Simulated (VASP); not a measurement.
# Hf (P6_3/mmc) in VASP: elastic constants with PBEsol

Aim: the elastic constants of Hf with PBEsol.

Program: VASP 6.6.1. These are calculated values, not measurements. Logs are shortened: lines on timing, memory, paths and dates and some standing lists are left out, and cuts for length are marked.

**1. The cell of the first run**

It takes space group P6_3/mmc (No. 194, hexagonal). Conventional cell: a = 3.073 Å, b = 3.073 Å, c = 4.890 Å, α = 90.00°, β = 90.00°, γ = 120.00°. Hf (site symmetry -6m2) has 12 Hf at 3.02 to 3.07 Å within 4.0 Å.

**2. Elastic constants, PBEsol**

Contents of INCAR:

```
SYSTEM = Hf
PREC = Accurate ; ENCUT = 500
EDIFF = 1E-8 ; ISMEAR = -1
SIGMA = 0.1 ; LREAL = .False.
LASPH = .True. ; NELM = 120
ALGO = Normal ; ISIF = 3
LWAVE = .False. ; LCHARG = .True.
GGA = PS ; NBANDS = 17
IBRION = 6 ; NFREE = 2
POTIM = 0.015 ; NSW = 1
GGA_COMPAT = .False.
```

Contents of KPOINTS:

```
Automatic mesh
0
Gamma
  18 18 10
  0 0 0
```

Contents of POSCAR:

```
Hf
1.0
    3.0732931882      0.0000000000      0.0000000000
   -1.5366465941      2.6615499742      0.0000000000
    0.0000000000      0.0000000000      4.8900419578
Hf
2
Direct
    0.3333333333      0.6666666667      0.2500000000
    0.6666666667      0.3333333333      0.7500000000
```

Potentials or basis: VASP PAW PBE potentials, release 64 (Hf_pv).

Launch:

```console
cat potpaw_PBE.64/Hf_pv/POTCAR > POTCAR
mpirun -np 1 vasp_std > vasp.out
```

OUTCAR:

```text
SYSTEM = Hf
   PREC = Accurate
   ENCUT = 500
   EDIFF = 1E-8
   ISMEAR = -1
   LREAL = .False.
   LASPH = .True.
   NELM = 120
   ISIF = 3
   GGA = PS
   IBRION = 6
   NFREE = 2
   POTIM = 0.015
   NSW = 1

 ion  position               nearest neighbor table
   1  0.333  0.667  0.250-   2 3.02   2 3.02   2 3.02   2 3.02   2 3.02   2 3.02
   2  0.667  0.333  0.750-   1 3.02   1 3.02   1 3.02   1 3.02   1 3.02   1 3.02

  LATTYP: Found a hexagonal cell.
 ALAT       =     3.0732931882
 C/A-ratio  =     1.5911407270

  Lattice vectors:

 A1 = (   3.0732931882,   0.0000000000,   0.0000000000)
 A2 = (  -1.5366465941,   2.6615499742,   0.0000000000)
 A3 = (   0.0000000000,   0.0000000000,   4.8900419578)

Analysis of symmetry for initial positions (statically):
=====================================================================
 Subroutine PRICEL returns:
 Original cell was already a primitive cell.

 Routine SETGRP: Setting up the symmetry group for a
 hexagonal supercell.

 Subroutine GETGRP returns: Found 24 space group operations
 (whereof 12 operations were pure point group operations)
 out of a pool of 24 trial point group operations.

The static configuration has the point symmetry D_3d.
 The point group associated with its full space group is D_6h.

Analysis of symmetry for dynamics (positions and initial velocities):
=====================================================================
 Subroutine PRICEL returns:
 Original cell was already a primitive cell.

 Routine SETGRP: Setting up the symmetry group for a
 hexagonal supercell.

 Subroutine GETGRP returns: Found 24 space group operations
 (whereof 12 operations were pure point group operations)
 out of a pool of 24 trial point group operations.

The dynamic configuration has the point symmetry D_3d.
 The point group associated with its full space group is D_6h.

 Subroutine INISYM returns: Found 24 space group operations
 (whereof 12 operations are pure point group operations),
 and found     1 'primitive' translations

----------------------------------------------------------------------------------------

                                     Primitive cell

  volume of cell :      39.9992

  direct lattice vectors                    reciprocal lattice vectors
     3.073293188  0.000000000  0.000000000     0.325383860  0.187860459  0.000000000
    -1.536646594  2.661549974  0.000000000     0.000000000  0.375720918  0.000000000
     0.000000000  0.000000000  4.890041958     0.000000000  0.000000000  0.204497223

  length of vectors
     3.073293188  3.073293188  4.890041958     0.375720918  0.375720918  0.204497223

  position of ions in fractional coordinates (direct lattice)
     0.333333333  0.666666667  0.250000000
     0.666666667  0.333333333  0.750000000

  ion indices of the primitive-cell ions
   primitive index   ion index
                 1           1
                 2           2

----------------------------------------------------------------------------------------

 KPOINTS: Automatic mesh
[... 108 lines left out ...]

 number of electron      20.0000007 magnetization

 Free energy of the ion-electron system (eV)
  ---------------------------------------------------
  ext. energy  EPLUGINS =         0.00000000
  ---------------------------------------------------
  free energy    TOTEN  =       -20.94414800 eV

  energy without entropy =      -20.89141491  energy(sigma->0) =      -20.91778145

------------------------ aborting loop because EDIFF is reached ----------------------------------------

  FORCE on cell =-STRESS in cart. coord.  units (eV):
  Direction    XX          YY          ZZ          XY          YZ          ZX
  --------------------------------------------------------------------------------------
  -------------------------------------------------------------------------------------
  Total        2.4121433      2.4121433      2.3841661     -0.0000000      0.0000000      0.0000000
  in kB       96.6189861     96.6189861     95.4983549     -0.0000000      0.0000000      0.0000000
  external PRESSURE =      96.2454424 kB  Pullay stress =       0.0000000 kB
[... 89 lines left out ...]
  FREE ENERGIE OF THE ION-ELECTRON SYSTEM (eV)
  ---------------------------------------------------
  free  energy   TOTEN  =       -20.9009907826 eV

  energy  without entropy=      -20.8480545679  energy(sigma->0) =      -20.87452268

[... ionic steps 4 to 14 ...]

--------------------------------------- Ionic step       15  -------------------------------------------

 number of electron      20.0000006 magnetization

------------------------ aborting loop because EDIFF is reached ----------------------------------------
[... 67 lines left out ...]
--------------------------------------- Ionic step       17  -------------------------------------------

 number of electron      20.0000005 magnetization

 Free energy of the ion-electron system (eV)
  ---------------------------------------------------
  ext. energy  EPLUGINS =         0.00000000
  ---------------------------------------------------
  free energy    TOTEN  =       -20.94347428 eV

  energy without entropy =      -20.89083475  energy(sigma->0) =      -20.91715452

 E-fermi :   5.5416     XC(G=0): -11.9146

 val. band max:        5.5374124849   @ k =   0.3333   0.3333   0.4000
 cond. band min:       5.5454766133   @ k =   0.3333   0.2778   0.3000
 fundamental gap:      0.0080641284
 Fermi energy:         5.5415687272

 k-point     1 :       0.0000    0.0000    0.0000
  band No.  band energies     occupation
      1     -25.4242      2.00000
      2     -24.3551      2.00000
      3     -24.3551      2.00000
      4     -24.1784      2.00000
      5     -24.1784      2.00000
      6     -24.1764      2.00000
[... 457 lines left out ...]
      4     -24.6575      2.00000
      5     -24.4866      2.00000
      6     -24.3730      2.00000
[... 9 lines left out ...]
     16      12.5571      0.00000
     17      13.2853      0.00000

 [... further k-points ...]
[... 5 lines left out ...]
  --------------------------------------------------------------------------------------
  -------------------------------------------------------------------------------------
  Total        2.4142164      2.4142164      2.3901480      0.0000000     -0.0000000      0.0000000
  in kB       96.7020250     96.7020250     95.7379603      0.0000000     -0.0000000      0.0000000
  external PRESSURE =      96.3806701 kB  Pullay stress =       0.0000000 kB
[... 17 lines left out ...]
  FREE ENERGIE OF THE ION-ELECTRON SYSTEM (eV)
  ---------------------------------------------------
  free  energy   TOTEN  =       -20.9434742788 eV

  energy  without entropy=      -20.8908347518  energy(sigma->0) =      -20.91715452

 INTERNAL STRAIN TENSORS FROM STRAINED CELLS
 ============================================

 INTERNAL STRAIN TENSOR FOR ION    1 for displacements in x,y,z  (eV/Angst):
          X           Y           Z          XY          YZ          ZX
  --------------------------------------------------------------------------------
  x     0.00000     0.00000    -0.00000    -2.85517    -0.00000    -0.00000
  y    -2.86009     2.85515    -0.00000    -0.00003     0.00005    -0.00000
  z    -0.00000     0.00000     0.00000     0.00000     0.00158    -0.00000

 INTERNAL STRAIN TENSORS FROM DISPLACED ATOMS
 ============================================

 INTERNAL STRAIN TENSOR FOR ION    1 for displacements in x,y,z  (eV/Angst):
          X           Y           Z          XY          YZ          ZX
  --------------------------------------------------------------------------------
  x     0.00000     0.00000     0.00000    -2.86980     0.00000     0.00000
  y    -2.86980     2.86980     0.00000     0.00000     0.00000     0.00000
  z     0.00000    -0.00000     0.00000     0.00000     0.00000     0.00000

 INTERNAL STRAIN TENSOR FOR ION    2 for displacements in x,y,z  (eV/Angst):
          X           Y           Z          XY          YZ          ZX
  --------------------------------------------------------------------------------
  x     0.00000     0.00000     0.00000     2.86980     0.00000     0.00000
  y     2.86980    -2.86980    -0.00000     0.00000     0.00000     0.00000
  z     0.00000     0.00000    -0.00000     0.00000     0.00000     0.00000

 Eigenvectors and eigenvalues of the dynamical matrix
 ----------------------------------------------------

   1 f  =    4.050694 THz    25.451259 2PiTHz  135.116597 cm-1    16.752315 meV
             X         Y         Z           dx          dy          dz
     -0.000000  1.774367  1.222510     0.000000    0.000000   -0.707107
      1.536647  0.887183  3.667531    -0.000000    0.000000    0.707107
[... 16 lines left out ...]
   5 f  =    0.000000 THz     0.000000 2PiTHz    0.000000 cm-1     0.000000 meV
             X         Y         Z           dx          dy          dz
     -0.000000  1.774367  1.222510    -0.000000    0.000000    0.707107
      1.536647  0.887183  3.667531     0.000000    0.000000    0.707107

   6 f/i=    0.000000 THz     0.000000 2PiTHz    0.000001 cm-1     0.000000 meV
             X         Y         Z           dx          dy          dz
     -0.000000  1.774367  1.222510     0.707107   -0.000000   -0.000000
      1.536647  0.887183  3.667531     0.707107   -0.000000    0.000000

--------------------------------------------------------------------------------------------------------

 ELASTIC MODULI CONTR FROM IONIC RELAXATION (kBar)
 Direction    XX          YY          ZZ          XY          YZ          ZX
 --------------------------------------------------------------------------------
 XX        -192.9534    192.9534      0.0000      0.0000      0.0000      0.0000
 YY         192.9534   -192.9534     -0.0000      0.0000      0.0000      0.0000
 ZZ           0.0000     -0.0000     -0.0000      0.0000      0.0000      0.0000
 XY          -0.0000      0.0000      0.0000   -192.9534      0.0000      0.0000
 YZ           0.0000      0.0000      0.0000      0.0000      0.0000      0.0000
 ZX           0.0000      0.0000      0.0000      0.0000      0.0000      0.0000
 --------------------------------------------------------------------------------

 TOTAL ELASTIC MODULI (kBar)
 Direction    XX          YY          ZZ          XY          YZ          ZX
 --------------------------------------------------------------------------------
 XX        2124.2656    984.3551    900.9404      0.0000      0.0000      0.0000
 YY         984.3551   2124.2656    900.9404      0.0000     -0.0000      0.0000
 ZZ         900.9404    900.9404   2479.0302      0.0000      0.0000      0.0000
 XY          -0.0000      0.0000      0.0000    569.9553     -0.0000     -0.0000
 YZ           0.0000     -0.0000      0.0000      0.0000    487.1786      0.0000
 ZX           0.0000      0.0000      0.0000      0.0000      0.0000    487.1787
 --------------------------------------------------------------------------------
```

It took 39 min on 1 thread of AMD EPYC 9R45 (Zen 5), shared host; peak memory 0.92 GiB.

Results:

```yaml
Voigt_bulk_modulus: 146 GPa
Highest_phonon_frequency_at_Γ: 135 cm⁻¹
```

Phonon frequencies in cm⁻¹ (negative: imaginary):
```csv
q point,frequencies
"(0.000, 0.000, 0.000)",0 0 0 72 72 135
```

Elastic tensor in Voigt notation (GPa, in the Cartesian axes of the cell as first typed):
```
222 108 100   0   0   0
108 222 100   0   0   0
100 100 258   0   0   0
  0   0   0  49   0   0
  0   0   0   0  49   0
  0   0   0   0   0  57
```

Clamped-ion elastic tensor (GPa):
```
241  89 100   0   0   0
 89 241 100   0   0   0
100 100 258   0   0   0
  0   0   0  49   0   0
  0   0   0   0  49   0
  0   0   0   0   0  76
```

On the elastic constants: the cell is under a pressure of 9.6 GPa, the mean of the first three numbers on the first "in kB" line of OUTCAR. With IBRION = 6, VASP's tables follow a convention in which the nine constants of the upper-left block (C11, C12, …, C33) lack the cell's pressure, while stability, moduli and sound speeds follow from the slopes of stress against strain, which include it. So 9.6 GPa was added to those nine, and the others, such as C44, are unchanged. That makes C11 222 GPa in place of 212, and the Voigt bulk modulus 146 GPa in place of 137. The table in the OUTCAR excerpt is as VASP printed it.

Caveat: the cell is under stress, which shifts elastic constants; the PAW data sets were made with another functional, which shifts forces and pressure a little; spin-orbit coupling is left out, which moves the levels of the heavy elements.
